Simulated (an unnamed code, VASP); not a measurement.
## Two plane-wave programs on SiRu

```xyz
2
Lattice="2.9545 0.0000 0.0000 0.0000 2.9545 0.0000 0.0000 0.0000 2.9545" Properties=species:S:1:pos:R:3 pbc="T T T"
Ru    0.0000    0.0000    0.0000
Si    1.4772    1.4772    1.4772
```

Alike in both runs: task single point; functional r2SCAN; k mesh 9 × 9 × 9; occupations fermi-dirac, width 0.05 eV; no spin polarisation.

```csv
,VASP,unnamed code
version,VASP 6.6.1,unnamed code
potentials or method,"VASP PAW PBE potentials, release 64 (Ru_pv, Si)",unnamed-code PAW
plane-wave cutoff (eV),550,500
valence electrons in the cell,18,20
```

```tsv
	VASP	unnamed code	unnamed code less VASP
gap on the k mesh at the Fermi level (eV)	none	none	-
pressure (GPa)	-9.7	-10.3	-0.65
```

VASP's potentials were made for PBE, not for r2SCAN. A gap of «none» marks a metal or a gap that the smearing closes. VASP's potentials hold 18 valence electrons a cell and the unnamed code's 20, so a difference there can come from the potentials and not from the codes.

Cost of the runs:

|  | VASP | unnamed code |
| --- | --- | --- |
| wall time | not given | 1.5 s |
| run on | 1 core | 1 thread |
| processor | AMD EPYC 7R43 (Zen 3) | Intel Xeon at 2.3 GHz |
| launch command | `mpirun -np 1 vasp_std > vasp.out` | `dft run input.yaml --threads 1 --pin off --max-ram 3584MiB --backend cpu --events-out ev --progress --plain --runs-dir out` |

Each time is that of a single run on a shared host, so it is rough. A time includes anything else that the run computed. The unnamed code was a development build.
